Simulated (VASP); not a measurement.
# Zr2O (Pn-3m) in VASP: notebook

Runs on Zr2O. Level: PBEsol. Tasks: single point.

Program: VASP 6.6.1. These are calculated values, not measurements. Logs are shortened: lines on timing, memory, paths and dates and some standing lists are left out, and cuts for length are marked.

## 1. The cell of the first run

It takes space group Pn-3m (No. 224, cubic). The conventional cell has a = 4.876 Å, b = 4.876 Å, c = 4.876 Å, α = 90.00°, β = 90.00°, γ = 90.00°. Zr (site symmetry -3m) has 2 O at 2.11 Å within 2.8 Å. Within 2.8 Å of O (site symmetry -43m) lie 4 Zr at 2.11 Å.

## 2. Single point, PBEsol

Contents of INCAR:

```
SYSTEM = Zr2O
ALGO = Normal
EDIFF = 1E-6
ENCUT = 600
GGA = PS
GGA_COMPAT = .False.
ISIF = 2
ISMEAR = 0
LASPH = .True.
LCHARG = .False.
LREAL = .False.
LWAVE = .False.
NBANDS = 39
NELM = 120
PREC = Accurate
SIGMA = 0.1
```

Contents of KPOINTS:

```
k-points
0
Gamma
  4 4 4
  0 0 0
```

Contents of POSCAR:

```
Zr2O
1.0
    4.8763490000      0.0000000000      0.0000000000
    0.0000000000      4.8763490000      0.0000000000
    0.0000000000      0.0000000000      4.8763490000
Zr O
4 2
Direct
    0.2500000000      0.2500000000      0.7500000000
    0.7500000000      0.2500000000      0.2500000000
    0.2500000000      0.7500000000      0.2500000000
    0.7500000000      0.7500000000      0.7500000000
    0.0000000000      0.0000000000      0.0000000000
    0.5000000000      0.5000000000      0.5000000000
```

Potentials or basis: VASP PAW PBE potentials, release 64 (Zr_sv, O).

On the command line:

```bash
cat potpaw_PBE.64/Zr_sv/POTCAR potpaw_PBE.64/O/POTCAR > POTCAR
mpirun -np 1 vasp_std > vasp.out
```

OUTCAR:

```text
SYSTEM = Zr2O
   EDIFF = 1E-6
   ENCUT = 600
   GGA = PS
   ISIF = 2
   ISMEAR = 0
   LASPH = .True.
   LREAL = .False.
   NELM = 120
   PREC = Accurate

 ion  position               nearest neighbor table
   1  0.250  0.250  0.750-   5 2.11   6 2.11   4 3.45   2 3.45   3 3.45   2 3.45   3 3.45   3 3.45
                             4 3.45   3 3.45   2 3.45   4 3.45   2 3.45   4 3.45
   2  0.750  0.250  0.250-   5 2.11   6 2.11   4 3.45   1 3.45   3 3.45   1 3.45   4 3.45   3 3.45
                             4 3.45   4 3.45   1 3.45   3 3.45   1 3.45   3 3.45
   3  0.250  0.750  0.250-   5 2.11   6 2.11   4 3.45   1 3.45   2 3.45   1 3.45   4 3.45   1 3.45
                             2 3.45   1 3.45   2 3.45   4 3.45   4 3.45   2 3.45
   4  0.750  0.750  0.750-   5 2.11   6 2.11   3 3.45   1 3.45   2 3.45   2 3.45   3 3.45   1 3.45
                             2 3.45   2 3.45   1 3.45   3 3.45   3 3.45   1 3.45
   5  0.000  0.000  0.000-   1 2.11   2 2.11   3 2.11   4 2.11
   6  0.500  0.500  0.500-   1 2.11   2 2.11   3 2.11   4 2.11

  LATTYP: Found a simple cubic cell.
 ALAT       =     4.8763490000

  Lattice vectors:

 A1 = (   4.8763490000,   0.0000000000,   0.0000000000)
 A2 = (   0.0000000000,   4.8763490000,   0.0000000000)
 A3 = (   0.0000000000,   0.0000000000,   4.8763490000)

Analysis of symmetry for initial positions (statically):
=====================================================================
 Subroutine PRICEL returns:
 Original cell was already a primitive cell.

 Routine SETGRP: Setting up the symmetry group for a
 simple cubic supercell.

 Subroutine GETGRP returns: Found 48 space group operations
 (whereof 24 operations were pure point group operations)
 out of a pool of 48 trial point group operations.

The static configuration has the point symmetry T_d .
 The point group associated with its full space group is O_h .

Analysis of symmetry for dynamics (positions and initial velocities):
=====================================================================
 Subroutine PRICEL returns:
 Original cell was already a primitive cell.

 Routine SETGRP: Setting up the symmetry group for a
 simple cubic supercell.

 Subroutine GETGRP returns: Found 48 space group operations
 (whereof 24 operations were pure point group operations)
 out of a pool of 48 trial point group operations.

The dynamic configuration has the point symmetry T_d .
 The point group associated with its full space group is O_h .

 Subroutine INISYM returns: Found 48 space group operations
 (whereof 24 operations are pure point group operations),
 and found     1 'primitive' translations

----------------------------------------------------------------------------------------

                                     Primitive cell

  volume of cell :     115.9536

  direct lattice vectors                    reciprocal lattice vectors
     4.876349000  0.000000000  0.000000000     0.205071458  0.000000000  0.000000000
     0.000000000  4.876349000  0.000000000     0.000000000  0.205071458  0.000000000
     0.000000000  0.000000000  4.876349000     0.000000000  0.000000000  0.205071458

  length of vectors
     4.876349000  4.876349000  4.876349000     0.205071458  0.205071458  0.205071458

  position of ions in fractional coordinates (direct lattice)
     0.250000000  0.250000000  0.750000000
     0.750000000  0.250000000  0.250000000
     0.250000000  0.750000000  0.250000000
     0.750000000  0.750000000  0.750000000
     0.000000000  0.000000000  0.000000000
     0.500000000  0.500000000  0.500000000

  ion indices of the primitive-cell ions
   primitive index   ion index
                 1           1
                 2           2
                 3           3
                 4           4
                 5           5
                 6           6

----------------------------------------------------------------------------------------

 KPOINTS: k-points

Automatic generation of k-mesh.
 Grid dimensions read from file:
 generate k-points for:    4    4    4

 Generating k-lattice:

  Cartesian coordinates                     Fractional coordinates (reciprocal lattice)
     0.051267865  0.000000000  0.000000000     0.250000000  0.000000000  0.000000000
     0.000000000  0.051267865  0.000000000     0.000000000  0.250000000  0.000000000
     0.000000000  0.000000000  0.051267865     0.000000000  0.000000000  0.250000000

  Length of vectors
     0.051267865  0.051267865  0.051267865

  Shift w.r.t. Gamma in fractional coordinates (k-lattice)
     0.000000000  0.000000000  0.000000000

 Subroutine IBZKPT returns following result:
 ===========================================

 Found     10 irreducible k-points:

 Following reciprocal coordinates:
            Coordinates               Weight
  0.000000  0.000000  0.000000      1.000000
  0.250000  0.000000  0.000000      6.000000
  0.500000  0.000000  0.000000      3.000000
  0.250000  0.250000  0.000000     12.000000
  0.500000  0.250000  0.000000     12.000000
  0.500000  0.500000  0.000000      3.000000
  0.250000  0.250000  0.250000      8.000000
  0.500000  0.250000  0.250000     12.000000
  0.500000  0.500000  0.250000      6.000000
  0.500000  0.500000  0.500000      1.000000
   k-points           NKPTS =     10   k-points in BZ     NKDIM =     10   number of bands    NBANDS=     39
   number of dos      NEDOS =    301   number of ions     NIONS =      6
   total plane-waves  NPLWV =  64000
   dimension x,y,z NGX =    40 NGY =   40 NGZ =   40
   dimension x,y,z NGXF=    80 NGYF=   80 NGZF=   80
   ions per type =               4   2
   NGX,Y,Z   is equivalent  to a cutoff of  13.64, 13.64, 13.64 a.u.
   NGXF,Y,Z  is equivalent  to a cutoff of  27.27, 27.27, 27.27 a.u.
 SYSTEM =  Zr2O
   PREC   = accura    normal or accurate (medium, high low for compatibility)
   ISTART =      0    job   : 0-new  1-cont  2-samecut
   ICHARG =      2    charge: 1-file 2-atom 10-const
   ISPIN  =      1    spin polarized calculation?
   LNONCOLLINEAR =      F non collinear calculations
   LSORBIT =      F    spin-orbit coupling
   LASPH  =      T    aspherical Exc in radial PAW
   ENCUT  =  600.0 eV  44.10 Ry    6.64 a.u.   9.74  9.74  9.74*2*pi/ulx,y,z
   NELM   =    120;   NELMIN=  2; NELMDL= -5     # of ELM steps
   EDIFF  = 0.1E-05   stopping-criterion for ELM
   LREAL  =      F    real-space projection
   EDIFFG = 0.1E-04   stopping-criterion for IOM
   NSW    =      0    number of steps for IOM
   IBRION =     -1    ionic relax: 0-MD 1-quasi-New 2-CG
   NFREE  =      0    steps in history (QN), initial steepest desc. (CG)
   ISIF   =      2    stress and relaxation
   ISYM   =      2    0-nonsym 1-usesym 2-fastsym
   POTIM  = 0.5000    time-step for ionic-motion
   TEBEG  =    0.0;   TEEND  =   0.0 temperature during run
   PSTRESS=    0.0 pullay stress
   NELECT =      60.0000    total number of electrons
   NUPDOWN=      -1.0000    fix difference up-down
   EMIN   =  10.00;   EMAX   =-10.00  energy-range for DOS
   EFERMI =   0.00;   METHOD = LEGACY
   ISMEAR =     0;   SIGMA  =   0.10  broadening in eV -4-tet -1-fermi 0-gaus
   EFERMI_NEDOS =   21; number of points for ismear=-14 and -15
   IALGO  =     38    algorithm
   IMIX   =      4    mixing-type and parameters
     AMIX     =   0.40;   BMIX     =  1.00
     AMIX_MAG =   1.60;   BMIX_MAG =  1.00
  volume/ion in A,a.u.               =      19.33       130.42
  Fermi-wavevector in a.u.,A,eV,Ry     =   1.314308  2.483682 23.502777  1.727405
  Thomas-Fermi vector in A             =   2.444570
   LORBIT       =      0    0 simple, 1 ext, 2 COOP (PROOUT), +10 PAW based schemes
   GGA     = PS    functional components
   LHFCALC =     F    Hartree Fock is set to
   AEXX    =    0.0000 exact exchange contribution
   IVDW    =     0    specifies the selected vdW correction
   LEPSILON=     F    determine dielectric tensor
   LRPA    =     F    only Hartree local field effects (RPA)
 non-spin polarized calculation
 Gauss-broadening in eV      SIGMA  =   0.10
  energy-cutoff  :      600.00
  volume of cell :      115.95
 maximum number of plane-waves:      3912
 NGX is ok and might be reduce to    40

 number of electron      59.9999984 magnetization

 Free energy of the ion-electron system (eV)
  ---------------------------------------------------
  ext. energy  EPLUGINS =         0.00000000
  ---------------------------------------------------
  free energy    TOTEN  =       -56.52794239 eV

  energy without entropy =      -56.47700935  energy(sigma->0) =      -56.50247587

 E-fermi :   7.8088     XC(G=0): -10.8755

 val. band max:        7.7970226441   @ k =   0.5000   0.2500   0.2500
 cond. band min:       7.8510710065   @ k =   0.5000   0.5000   0.0000
 fundamental gap:      0.0540483625
 Fermi energy:         7.8087593696

 k-point     1 :       0.0000    0.0000    0.0000
  band No.  band energies     occupation
      1     -41.3698      2.00000
      2     -41.2820      2.00000
      3     -41.2820      2.00000
      4     -41.2820      2.00000
      5     -20.5520      2.00000
      6     -19.5608      2.00000
[... 31 lines left out ...]
     38      11.5129      0.00000
     39      11.5129      0.00000

 k-point     2 :       0.2500    0.0000    0.0000
  band No.  band energies     occupation
      1     -41.3570      2.00000
      2     -41.2949      2.00000
      3     -41.2819      2.00000
      4     -41.2819      2.00000
      5     -20.4247      2.00000
      6     -19.7242      2.00000
[... 31 lines left out ...]
     38      10.7338      0.00000
     39      10.7338      0.00000

 k-point     3 :       0.5000    0.0000    0.0000
  band No.  band energies     occupation
      1     -41.3260      2.00000
      2     -41.3260      2.00000
      3     -41.2818      2.00000
      4     -41.2818      2.00000
      5     -20.0937      2.00000
      6     -20.0937      2.00000
[... 244 lines left out ...]
 k-point     9 :       0.5000    0.5000    0.2500
  band No.  band energies     occupation
      1     -41.3128      2.00000
      2     -41.3022      2.00000
      3     -41.3000      2.00000
      4     -41.3000      2.00000
      5     -20.4487      2.00000
      6     -19.7660      2.00000
[... 31 lines left out ...]
     38      10.4988      0.00000
     39      10.8243      0.00000

 k-point    10 :       0.5000    0.5000    0.5000
  band No.  band energies     occupation
      1     -41.3149      2.00000
      2     -41.2999      2.00000
      3     -41.2999      2.00000
      4     -41.2999      2.00000
      5     -20.5819      2.00000
      6     -19.6771      2.00000
[... 31 lines left out ...]
     38      10.3169      0.00000
     39      11.2134      0.00000

------------------------ aborting loop because EDIFF is reached ----------------------------------------

  FORCE on cell =-STRESS in cart. coord.  units (eV):
  Direction    XX          YY          ZZ          XY          YZ          ZX
  --------------------------------------------------------------------------------------
  -------------------------------------------------------------------------------------
  Total       -4.4744501     -4.4744501     -4.4744501      0.0000000     -0.0000000      0.0000000
  in kB      -61.8252539    -61.8252539    -61.8252539      0.0000000     -0.0000000      0.0000000
  external PRESSURE =     -61.8252539 kB  Pullay stress =       0.0000000 kB

 VOLUME and BASIS-vectors are now :
 -----------------------------------------------------------------------------
  energy-cutoff  :      600.00
  volume of cell :      115.95
      direct lattice vectors                 reciprocal lattice vectors
     4.876349000  0.000000000  0.000000000     0.205071458  0.000000000  0.000000000
     0.000000000  4.876349000  0.000000000     0.000000000  0.205071458  0.000000000
     0.000000000  0.000000000  4.876349000     0.000000000  0.000000000  0.205071458

 POSITION                                       TOTAL-FORCE (eV/Angst)
 -----------------------------------------------------------------------------------
      1.21909      1.21909      3.65726        -0.000000     -0.000000     -0.000000
      3.65726      1.21909      1.21909         0.000000     -0.000000     -0.000000
      1.21909      3.65726      1.21909        -0.000000     -0.000000      0.000000
      3.65726      3.65726      3.65726         0.000000      0.000000      0.000000
      0.00000      0.00000      0.00000         0.000000      0.000000      0.000000
      2.43817      2.43817      2.43817         0.000000      0.000000      0.000000
 -----------------------------------------------------------------------------------
    total drift:                                0.000000      0.000000      0.000000

  FREE ENERGIE OF THE ION-ELECTRON SYSTEM (eV)
  ---------------------------------------------------
  free  energy   TOTEN  =       -56.5279423877 eV

  energy  without entropy=      -56.4770093549  energy(sigma->0) =      -56.50247587
```

Run time: 74 s. Hardware: 1 thread of Intel Xeon 8481C, shared host; peak memory 0.25 GiB.

What came out:

```yaml
Free_energy: -56.5279 eV
Pressure: -6.2 GPa
Band_gap_on_the_k_mesh: zero (bands 30 and 31 overlap by 0.74 eV)
```

Caveat: the cell stands under tension; the PAW data sets were made with another functional, which shifts forces and pressure a little.

## 3. Single point, PBEsol

This run uses another cell than the first one, of 18.44 Å³/atom.

Contents of INCAR:

```
ALGO = Normal
EDIFF = 1E-6
ENCUT = 600
GGA = PS
GGA_COMPAT = False
ISIF = 2
ISMEAR = 0
LASPH = True
LCHARG = False
LREAL = False
LWAVE = False
NBANDS = 39
NELM = 120
PREC = Accurate
SIGMA = 0.15
```

Contents of KPOINTS:

```
k-points
0
Gamma
  8 8 8
```

Edit POSCAR of step 2 so:

```diff
@@ -2,5 +2,5 @@
 1.0
-    4.8763490000      0.0000000000      0.0000000000
-    0.0000000000      4.8763490000      0.0000000000
-    0.0000000000      0.0000000000      4.8763490000
+    4.8002881842      0.0000000000      0.0000000000
+    0.0000000000      4.8002881842      0.0000000000
+    0.0000000000      0.0000000000      4.8002881842
 Zr O
```

Potentials or basis: VASP PAW PBE potentials, release 64 (Zr_sv, O).

On the command line:

```bash
cat potpaw_PBE.64/Zr_sv/POTCAR potpaw_PBE.64/O/POTCAR > POTCAR
mpirun -np 1 vasp_std > vasp.out
```

Run time: 2.1 min. Hardware: 1 thread of Intel Xeon 8481C, shared host; peak memory 0.32 GiB.

It converged, with:

```yaml
Free_energy: -56.6099 eV
Pressure: 0.2 GPa
Band_gap_on_the_k_mesh: zero (bands 30 and 31 overlap by 0.77 eV)
```

Levels at points of the mesh, in eV from the Fermi level:
| k point | band 27 | band 28 | band 29 | band 30 | band 31 | band 32 | band 33 | band 34 |
| --- | --- | --- | --- | --- | --- | --- | --- | --- |
| (0.00, 0.00, 0.00) | -1.99 | -1.71 | -1.71 | -1.71 | 1.90 | 1.90 | 2.39 | 2.39 |
| (0.50, 0.00, 0.00) | -0.65 | -0.65 | -0.29 | -0.29 | -0.17 | -0.17 | 1.17 | 1.17 |
| (0.50, 0.50, 0.00) | -1.42 | -1.42 | 0.02 | 0.02 | 0.14 | 0.14 | 0.84 | 0.84 |
| (0.50, 0.50, 0.50) | -2.47 | 0.15 | 0.15 | 0.59 | 0.59 | 0.59 | 1.49 | 1.49 |

Caveat: the PAW data sets were made with another functional, which shifts forces and pressure a little.

The gap in the log of VASP goes by the Fermi energy; the results here count the filled bands.